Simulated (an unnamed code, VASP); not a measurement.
SiC in VASP and in the unnamed code

```
CELL_PARAMETERS angstrom
2.77026 0.00000 0.00000
-1.38513 2.66568 0.00000
0.00000 0.00000 10.31058
ATOMIC_POSITIONS crystal
Si 0.66667 0.33333 0.93783
Si 0.33333 0.66667 0.43783
Si 0.00000 0.00000 0.68790
Si 0.00000 0.00000 0.18790
C 0.66667 0.33333 0.74982
C 0.33333 0.66667 0.24982
C 0.00000 0.00000 0.50045
C 0.00000 0.00000 0.00045
```

Change from the starting cell: normal strain along x -0.1000, normal strain along z +0.0233.

Alike in both runs: task single point; functional PBEsol; k mesh 12 × 12 × 4; occupations gaussian, width 0.05 eV; no spin polarisation.

```csv
,VASP,unnamed code
version,VASP 6.6.1,unnamed code
potentials or method,"VASP PAW PBE potentials, release 64 (Si, C)","scalar-relativistic, plane waves, PAW"
plane-wave cutoff (eV),600,520
valence electrons in the cell,32,32
```

|  | VASP | unnamed code | unnamed code less VASP |
| --- | --- | --- | --- |
| gap on the k mesh at the Fermi level (eV) | 0.98 | 0.99 | +0.017 |
| least direct gap on the mesh (eV) | 1.93 | 1.95 | +0.022 |
| pressure (GPa) | 25.7 | 25.4 | -0.24 |
| traceless stress, the component that is largest in VASP (GPa) | 49.32 | 49.02 | -0.294 |
| rms of the force components (eV/Å) | 0.983 | 0.974 | -0.0092 |

VASP's potentials were made for PBE, not for PBEsol, and the unnamed code warns of the same on its side. Atom by atom the forces differ by 0.009 eV/Å (rms over components). With one functional, cell and mesh, what is left measures potentials, basis and numerics.

Time and hardware:

|  | VASP | unnamed code |
| --- | --- | --- |
| wall time | not given | 28 s |
| run on | 1 core | 2 threads |
| processor | virtual AMD Turin | Arm Neoverse N1 |
| launch command | `mpirun -np 1 vasp_std > vasp.out` | `dft run input.yaml --threads 2 --pin off --max-ram 4096MiB --backend cpu --events-out ev --progress --plain --runs-dir out` |

Each time is that of a single run on a shared host, so it is rough. A time includes anything else that the run computed. The unnamed code was a development build. These times show the scale of the cost.
